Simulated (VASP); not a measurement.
# Tc (Pm-3m) in VASP: notebook, part 2 of 2

VASP 6.6.1. Earlier steps stand in the parts before.

## (3) Single point, PBE

This run uses another cell than the first one, of 16.58 Å³/atom.

File INCAR:

```
SYSTEM = Tc
PREC = Accurate
ENCUT = 500
EDIFF = 1E-6
ISMEAR = -1
SIGMA = 0.1
LREAL = .False.
LASPH = .True.
NELM = 120
ALGO = Normal
ISIF = 2
LWAVE = .False.
LCHARG = .False.
GGA = PE
NBANDS = 12
GGA_COMPAT = .False.
```

File KPOINTS:

```
Automatic mesh
0
Gamma
  17 17 17
  0 0 0
```

File POSCAR:

```
Tc
1.0
    2.5500198417      0.0000000000      0.0000000000
    0.0000000000      2.5500198417      0.0000000000
    0.0000000000      0.0000000000      2.5500198417
Tc
1
Direct
    0.0000000000      0.0000000000      0.0000000000
```

Potentials or basis: VASP PAW PBE potentials, release 64 (Tc_pv).

On the command line:

```bash
$ cat potpaw_PBE.64/Tc_pv/POTCAR > POTCAR
$ mpirun -np 1 vasp_std > vasp.out
```

OUTCAR:

```text
SYSTEM = Tc
   PREC = Accurate
   ENCUT = 500
   EDIFF = 1E-6
   ISMEAR = -1
   LREAL = .False.
   LASPH = .True.
   NELM = 120
   ISIF = 2
   GGA = PE

 ion  position               nearest neighbor table
   1  0.000  0.000  0.000-

  LATTYP: Found a simple cubic cell.
 ALAT       =     2.5500198417

  Lattice vectors:

 A1 = (   2.5500198417,   0.0000000000,   0.0000000000)
 A2 = (   0.0000000000,   2.5500198417,   0.0000000000)
 A3 = (   0.0000000000,   0.0000000000,   2.5500198417)

Analysis of symmetry for initial positions (statically):
=====================================================================
 Subroutine PRICEL returns:
 Original cell was already a primitive cell.

 Routine SETGRP: Setting up the symmetry group for a
 simple cubic supercell.

 Subroutine GETGRP returns: Found 48 space group operations
 (whereof 48 operations were pure point group operations)
 out of a pool of 48 trial point group operations.

The static configuration has the point symmetry O_h .

Analysis of symmetry for dynamics (positions and initial velocities):
=====================================================================
 Subroutine PRICEL returns:
 Original cell was already a primitive cell.

 Routine SETGRP: Setting up the symmetry group for a
 simple cubic supercell.

 Subroutine GETGRP returns: Found 48 space group operations
 (whereof 48 operations were pure point group operations)
 out of a pool of 48 trial point group operations.

The dynamic configuration has the point symmetry O_h .

 Subroutine INISYM returns: Found 48 space group operations
 (whereof 48 operations are pure point group operations),
 and found     1 'primitive' translations

----------------------------------------------------------------------------------------

                                     Primitive cell

  volume of cell :      16.5818

  direct lattice vectors                    reciprocal lattice vectors
     2.550019842  0.000000000  0.000000000     0.392153811  0.000000000  0.000000000
     0.000000000  2.550019842  0.000000000     0.000000000  0.392153811  0.000000000
     0.000000000  0.000000000  2.550019842     0.000000000  0.000000000  0.392153811

  length of vectors
     2.550019842  2.550019842  2.550019842     0.392153811  0.392153811  0.392153811

  position of ions in fractional coordinates (direct lattice)
     0.000000000  0.000000000  0.000000000

  ion indices of the primitive-cell ions
   primitive index   ion index
                 1           1

----------------------------------------------------------------------------------------

 KPOINTS: Automatic mesh

Automatic generation of k-mesh.
 Grid dimensions read from file:
 generate k-points for:   17   17   17

 Generating k-lattice:

  Cartesian coordinates                     Fractional coordinates (reciprocal lattice)
     0.023067871  0.000000000  0.000000000     0.058823529  0.000000000  0.000000000
     0.000000000  0.023067871  0.000000000     0.000000000  0.058823529  0.000000000
     0.000000000  0.000000000  0.023067871     0.000000000  0.000000000  0.058823529

  Length of vectors
     0.023067871  0.023067871  0.023067871

  Shift w.r.t. Gamma in fractional coordinates (k-lattice)
     0.000000000  0.000000000  0.000000000

 Subroutine IBZKPT returns following result:
 ===========================================

 Found    165 irreducible k-points:

 Following reciprocal coordinates:
            Coordinates               Weight
  0.000000  0.000000  0.000000      1.000000
  0.058824  0.000000  0.000000      6.000000
  0.117647  0.000000  0.000000      6.000000
  0.176471  0.000000  0.000000      6.000000
  0.235294  0.000000  0.000000      6.000000
  0.294118  0.000000  0.000000      6.000000
[... 16 lines left out ...]
  0.411765  0.117647  0.000000     24.000000
  0.470588  0.117647  0.000000     24.000000
 [... further k-points ...]
   k-points           NKPTS =    165   k-points in BZ     NKDIM =    165   number of bands    NBANDS=     12
   number of dos      NEDOS =    301   number of ions     NIONS =      1
   total plane-waves  NPLWV =   8000
   dimension x,y,z NGX =    20 NGY =   20 NGZ =   20
   dimension x,y,z NGXF=    40 NGYF=   40 NGZF=   40
   ions per type =               1
   NGX,Y,Z   is equivalent  to a cutoff of  13.04, 13.04, 13.04 a.u.
   NGXF,Y,Z  is equivalent  to a cutoff of  26.08, 26.08, 26.08 a.u.
 SYSTEM =  Tc
   PREC   = accura    normal or accurate (medium, high low for compatibility)
   ISTART =      0    job   : 0-new  1-cont  2-samecut
   ICHARG =      2    charge: 1-file 2-atom 10-const
   ISPIN  =      1    spin polarized calculation?
   LNONCOLLINEAR =      F non collinear calculations
   LSORBIT =      F    spin-orbit coupling
   LASPH  =      T    aspherical Exc in radial PAW
   ENCUT  =  500.0 eV  36.75 Ry    6.06 a.u.   4.65  4.65  4.65*2*pi/ulx,y,z
   NELM   =    120;   NELMIN=  2; NELMDL= -5     # of ELM steps
   EDIFF  = 0.1E-05   stopping-criterion for ELM
   LREAL  =      F    real-space projection
   EDIFFG = 0.1E-04   stopping-criterion for IOM
   NSW    =      0    number of steps for IOM
   IBRION =     -1    ionic relax: 0-MD 1-quasi-New 2-CG
   NFREE  =      0    steps in history (QN), initial steepest desc. (CG)
   ISIF   =      2    stress and relaxation
   ISYM   =      2    0-nonsym 1-usesym 2-fastsym
   POTIM  = 0.5000    time-step for ionic-motion
   TEBEG  =    0.0;   TEEND  =   0.0 temperature during run
   PSTRESS=    0.0 pullay stress
   NELECT =      13.0000    total number of electrons
   NUPDOWN=      -1.0000    fix difference up-down
   EMIN   =  10.00;   EMAX   =-10.00  energy-range for DOS
   EFERMI =   0.00;   METHOD = LEGACY
   ISMEAR =    -1;   SIGMA  =   0.10  broadening in eV -4-tet -1-fermi 0-gaus
   EFERMI_NEDOS =   21; number of points for ismear=-14 and -15
   IALGO  =     38    algorithm
   IMIX   =      4    mixing-type and parameters
     AMIX     =   0.40;   BMIX     =  1.00
     AMIX_MAG =   1.60;   BMIX_MAG =  1.00
  volume/ion in A,a.u.               =      16.58       111.90
  Fermi-wavevector in a.u.,A,eV,Ry     =   1.509544  2.852624 31.003902  2.278723
  Thomas-Fermi vector in A             =   2.619852
   LORBIT       =      0    0 simple, 1 ext, 2 COOP (PROOUT), +10 PAW based schemes
   GGA     = PE    functional components
   LHFCALC =     F    Hartree Fock is set to
   AEXX    =    0.0000 exact exchange contribution
   IVDW    =     0    specifies the selected vdW correction
   LEPSILON=     F    determine dielectric tensor
   LRPA    =     F    only Hartree local field effects (RPA)
 non-spin polarized calculation
  energy-cutoff  :      500.00
  volume of cell :       16.58
 maximum number of plane-waves:       441
 NGX is ok and might be reduce to    20

 number of electron      13.0000007 magnetization

 Free energy of the ion-electron system (eV)
  ---------------------------------------------------
  ext. energy  EPLUGINS =         0.00000000
  ---------------------------------------------------
  free energy    TOTEN  =        -9.32110215 eV

  energy without entropy =       -9.27709879  energy(sigma->0) =       -9.29910047

 E-fermi :  10.7141     XC(G=0): -12.8001

 val. band max:       10.7136049581   @ k =   0.4706   0.2941   0.0588
 cond. band min:      10.7276659913   @ k =   0.4706   0.2353   0.0000
 fundamental gap:      0.0140610332
 Fermi energy:        10.7141032212

 k-point     1 :       0.0000    0.0000    0.0000
  band No.  band energies     occupation
      1     -27.7778      2.00000
      2     -27.7778      2.00000
      3     -27.7778      2.00000
      4       3.8455      2.00000
      5       5.8918      2.00000
      6       5.8918      2.00000
      7      13.3396      0.00000
      8      13.3396      0.00000
      9      13.3396      0.00000
     10      26.7774      0.00000
     11      26.7774      0.00000
     12      26.7774      0.00000
[... 331 lines left out ...]
 k-point    24 :       0.4706    0.1176    0.0000
  band No.  band energies     occupation
      1     -28.9964      2.00000
      2     -27.8294      2.00000
      3     -27.6513      2.00000
      4       6.8038      2.00000
      5       7.4026      2.00000
      6       8.5872      2.00000
      7      10.5471      1.68309
      8      12.3774      0.00000
      9      13.2154      0.00000
     10      18.8797      0.00000
     11      26.5424      0.00000
     12      30.0945      0.00000

 [... further k-points ...]

------------------------ aborting loop because EDIFF is reached ----------------------------------------

  FORCE on cell =-STRESS in cart. coord.  units (eV):
  Direction    XX          YY          ZZ          XY          YZ          ZX
  --------------------------------------------------------------------------------------
  -------------------------------------------------------------------------------------
  Total       -0.4918847     -0.4918847     -0.4918847     -0.0000000     -0.0000000      0.0000000
  in kB      -47.5273117    -47.5273117    -47.5273117     -0.0000000     -0.0000000      0.0000000
  external PRESSURE =     -47.5273117 kB  Pullay stress =       0.0000000 kB

 VOLUME and BASIS-vectors are now :
 -----------------------------------------------------------------------------
  energy-cutoff  :      500.00
  volume of cell :       16.58
      direct lattice vectors                 reciprocal lattice vectors
     2.550019842  0.000000000  0.000000000     0.392153811  0.000000000  0.000000000
     0.000000000  2.550019842  0.000000000     0.000000000  0.392153811  0.000000000
     0.000000000  0.000000000  2.550019842     0.000000000  0.000000000  0.392153811

 POSITION                                       TOTAL-FORCE (eV/Angst)
 -----------------------------------------------------------------------------------
      0.00000      0.00000      0.00000         0.000000      0.000000      0.000000
 -----------------------------------------------------------------------------------
    total drift:                                0.000000      0.000000      0.000000

  FREE ENERGIE OF THE ION-ELECTRON SYSTEM (eV)
  ---------------------------------------------------
  free  energy   TOTEN  =        -9.3211021466 eV

  energy  without entropy=       -9.2770987933  energy(sigma->0) =       -9.29910047
```

OSZICAR:

```text
N       E                     dE             d eps       ncg     rms          rms(c)
DAV:   1     0.117622464432E+03    0.11762E+03   -0.76367E+03  4012   0.978E+02
DAV:   2    -0.800043180259E+01   -0.12562E+03   -0.12185E+03  4304   0.297E+02
DAV:   3    -0.979843199342E+01   -0.17980E+01   -0.17936E+01  4492   0.419E+01
DAV:   4    -0.980633719303E+01   -0.79052E-02   -0.79049E-02  4320   0.307E+00
DAV:   5    -0.980640116190E+01   -0.63969E-04   -0.63970E-04  4528   0.269E-01    0.140E+01
DAV:   6    -0.936192605804E+01    0.44448E+00   -0.72063E-01  4020   0.103E+01    0.469E+00
DAV:   7    -0.932380011825E+01    0.38126E-01   -0.85092E-02  4332   0.341E+00    0.996E-01
DAV:   8    -0.932121231444E+01    0.25878E-02   -0.44912E-03  4180   0.729E-01    0.473E-02
DAV:   9    -0.932110736288E+01    0.10495E-03   -0.10549E-04  4476   0.125E-01    0.114E-02
DAV:  10    -0.932110195259E+01    0.54103E-05   -0.34475E-06  4272   0.214E-02    0.211E-03
DAV:  11    -0.932110214660E+01   -0.19402E-06   -0.14903E-07  2252   0.495E-03
   1 F= -.93211021E+01 E0= -.92991005E+01  d E =-.440034E-01
```

stdout:

```text
POSCAR found type information on POSCAR Tc
 POSCAR found :  1 types and       1 ions
 scaLAPACK will be used
 LDA part: xc-table for (Slater+PW92), standard interpolation
 POSCAR, INCAR and KPOINTS ok, starting setup
 FFT: planning ... GRIDC
 FFT: planning ... GRID_SOFT
 FFT: planning ... GRID
 WAVECAR not read
 entering main loop
```

It used 16 s of CPU time on 1 thread of Intel(R) Xeon(R) Processor (Emerald Rapids), on a shared host.

Results:

* Free energy: -9.3211 eV
* Pressure: -4.8 GPa
* Band gap on the k mesh: zero (an odd number of electrons rules out a gap without spin polarisation)

Levels at points of the mesh, in eV from the Fermi level:
| k point | band 3 | band 4 | band 5 | band 6 | band 7 | band 8 | band 9 | band 10 |
| --- | --- | --- | --- | --- | --- | --- | --- | --- |
| (0.00, 0.00, 0.00) | -38.49 | -6.87 | -4.82 | -4.82 | 2.63 | 2.63 | 2.63 | 16.06 |

Caveat: the cell stands under tension.
